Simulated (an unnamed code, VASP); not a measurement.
**TaH3Br2 in VASP and in the unnamed code**

INCAR

```
PREC = Accurate ; ENCUT = 520
EDIFF = 1E-6 ; ISMEAR = 0
SIGMA = 0.1 ; LREAL = False
LASPH = True ; NELM = 150
ALGO = Normal ; ISIF = 2
LWAVE = False ; LCHARG = False
ISPIN = 2 ; MAGMOM = 1 0 0 0 0 0
LORBIT = 11 ; LMAXMIX = 4
GGA = PE ; NBANDS = 27
```

Contents of KPOINTS:

```
regular mesh
0
Gamma
  6 6 6
```

File POSCAR:

```
TaH3Br2
1.0
    2.7947698500      1.6135611300      4.4217278500
   -2.7947698500      1.6135611300      4.4217278500
    0.0000000000     -3.2271222500      4.4217278500
Ta H Br
1 3 2
Direct
    0.0000000000      0.0000000000      0.0000000000
    0.0000000000      0.5000000000      0.0000000000
    0.5000000000      0.0000000000      0.0000000000
    0.0000000000      0.0000000000      0.5000000000
    0.6256905800      0.6256905800      0.6256905800
    0.3743094200      0.3743094200      0.3743094200
```

Input for the unnamed code:

```yaml
crystal:
  lattice:
    - [2.79476985, 1.61356113, 4.42172785]
    - [-2.79476985, 1.61356113, 4.42172785]
    - [0.0, -3.22712225, 4.42172785]
  atoms:
    - { symbol: Ta, position: [0.0, 0.0, 0.0], spin: 1.0 }
    - { symbol: H, position: [0.0, 0.5, 0.0] }
    - { symbol: H, position: [0.5, 0.0, 0.0] }
    - { symbol: H, position: [0.0, 0.0, 0.5] }
    - { symbol: Br, position: [0.62569058, 0.62569058, 0.62569058] }
    - { symbol: Br, position: [0.37430942, 0.37430942, 0.37430942] }
basis:
  ecutwfc: 420
kpoints:
  mp_grid: { grid: [6, 6, 6] }
hamiltonian:
  xc: pbe
scf:
  occupations: { method: gaussian, width: 0.1 }
  lower_state_search: "off"
output:
  forces: true
  stress: true
  eigenvalues: true
  populations: true
magnetization:
  spin_polarized: true
```

Change from the starting cell: species swapped into the Y2Al3Fe type (R-3m, No. 166).

Alike in both runs: task single point; functional PBE; k mesh 6 × 6 × 6; occupations gaussian, width 0.1 eV; collinear spin.

```csv
,VASP,unnamed code
version,VASP 6.6.1,unnamed code
potentials or method,"VASP PAW PBE potentials, release 64 (Ta_pv, H, Br)","scalar-relativistic, plane waves, PAW"
plane-wave cutoff (eV),520,420
valence electrons in the cell,28,30
```

VASP gave:

* gap on the k mesh at the Fermi level (eV): none
* pressure (GPa): -16.5
* traceless stress, the component that is largest in VASP (GPa): 1.60
* rms of the force components (eV/Å): 0.134
* net moment per atom (μB): 0.02
* size of the moment on the site where the two differ most (μB): 0.49

Q: What did the unnamed code give for the same quantities?

A: gap on the k mesh at the Fermi level (eV): none; pressure (GPa): -16.4; traceless stress, the component that is largest in VASP (GPa): 1.60; rms of the force components (eV/Å): 0.134; net moment per atom (μB): 0.02; size of the moment on the site where the two differ most (μB): 0.43.

Site moments also hang on the region over which each program counts them. Atom by atom the forces differ by 0.000 eV/Å (rms over components). A gap of «none» marks a metal or a gap that the smearing closes. The functional is the same, so the differences come from potentials, cutoffs and numerics. VASP's potentials hold 28 valence electrons a cell and the unnamed code's 30, so a difference there can come from the potentials and not from the codes.

Spin-orbit coupling is off throughout.

How long it took:

- unnamed code: 55 s of wall time on 1 thread of an Intel Xeon at 2.5 GHz (Skylake/Cascade Lake), started by `dft run input.yaml --threads 1 --pin off --max-ram 2560MiB --backend cpu --events-out ev --progress --plain --runs-dir out`.

Each time is that of a single run on a shared host, so it is rough. A time includes anything else that the run computed. The unnamed code was a development build.
